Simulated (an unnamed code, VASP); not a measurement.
Al5CrN6: VASP beside the unnamed code

```
CELL_PARAMETERS angstrom
2.89582 0.00000 0.00000
0.00000 2.89582 0.00000
0.00000 0.00000 12.26177
ATOMIC_POSITIONS crystal
Al 0.00000 0.00000 0.83195
Al 0.00000 0.00000 0.16805
Al 0.50000 0.50000 0.33489
Al 0.00000 0.00000 0.50000
Al 0.50000 0.50000 0.66511
Cr 0.50000 0.50000 0.00000
N 0.00000 0.00000 0.00000
N 0.50000 0.50000 0.16989
N 0.00000 0.00000 0.33463
N 0.50000 0.50000 0.50000
N 0.00000 0.00000 0.66537
N 0.50000 0.50000 0.83011
```

Alike in both runs: functional PBE; k mesh 6 × 6 × 2; occupations gaussian, width 0.1 eV; collinear spin.

The unnamed code relaxed the structure, and its values are those at the end. VASP's run is a single point on that final structure, the one shown.

```csv
,VASP,unnamed code
version,VASP 6.6.1,unnamed code
potentials or method,"VASP PAW PBE potentials, release 64 (Al, Cr_pv, N), cutoff 600 eV","scalar-relativistic, plane waves, PAW"
valence electrons in the cell,57,59
```

The unnamed code gave:

| Property | Result |
| --- | --- |
| gap on the k mesh at the Fermi level (eV) | none |
| pressure (GPa) | 0.0 |
| rms of the force components (eV/Å) | 0.001 |
| net moment per atom (μB) | 0.25 |
| size of the moment on the site where the two differ most (μB) | 2.32 |

Question: What did VASP give for the same quantities?

Answer: gap on the k mesh at the Fermi level (eV): none; pressure (GPa): -0.3; rms of the force components (eV/Å): 0.006; net moment per atom (μB): 0.25; size of the moment on the site where the two differ most (μB): 2.69.

Site moments also hang on the region over which each program counts them. A gap of «none» marks a metal or a gap that the smearing closes. VASP's potentials hold 57 valence electrons a cell and the unnamed code's 59, so a difference there can come from the potentials and not from the codes.

The k mesh is coarse, so the values compare programs but aren't converged.

Time and hardware:

- unnamed code: 7.4 min of wall time on 1 thread of an Intel Xeon at 2.5 GHz (Skylake/Cascade Lake), started by `dft run input.yaml --threads 1 --pin off --max-ram 2560MiB --backend cpu --events-out ev --progress --plain --runs-dir out`.

Each run was timed once on a shared host, so it is rough. The unnamed code's time covers its whole relaxation, of 9 steps. The unnamed code was a development build. These times show the scale of the cost.
